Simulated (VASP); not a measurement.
**Ge: electric field gradients with PBE**

The system is Ge.

```xyz
2
Lattice="0.0000 2.8807 2.8807 2.8807 0.0000 2.8807 2.8807 2.8807 0.0000" Properties=species:S:1:pos:R:3 pbc="T T T"
Ge    0.0000    0.0000    0.0000
Ge    1.4404    1.4404    1.4404
```

```
Program                : VASP 6.6.1
Task                   : electric field gradients
Functional             : PBE
Potentials or basis    : VASP PAW PBE potentials, release 64 (Ge_d)
Cutoff                 : 520 eV
k mesh                 : 11 × 11 × 11
Occupations            : tetrahedron
Spin                   : no spin polarisation
Dipole correction      : no
Further INCAR settings : ALGO = Normal; EDIFF = 1e-08; NBANDS = 21
```

```yaml
Pressure: -0.1 GPa
Band_gap_on_the_k_mesh: zero (filled and empty bands touch)
```

Levels at points of the mesh, in eV from the Fermi level:
```tsv
k point	band 12	band 13	band 14	band 15	band 16	band 17
(0.00, 0.00, 0.00)	-0.45	0.00	0.00	0.00	2.53	2.53
```

Wall time 25 s on 1 thread of Intel(R) Xeon(R) 6975P-C (Granite Rapids) (shared host), peak memory 0.18 GiB.

Caveat: without QUAD_EFG the Cq values of the log hold for a quadrupole moment of 1 mb, not for the nuclei; tetrahedron occupations give inexact forces and stress in metals.
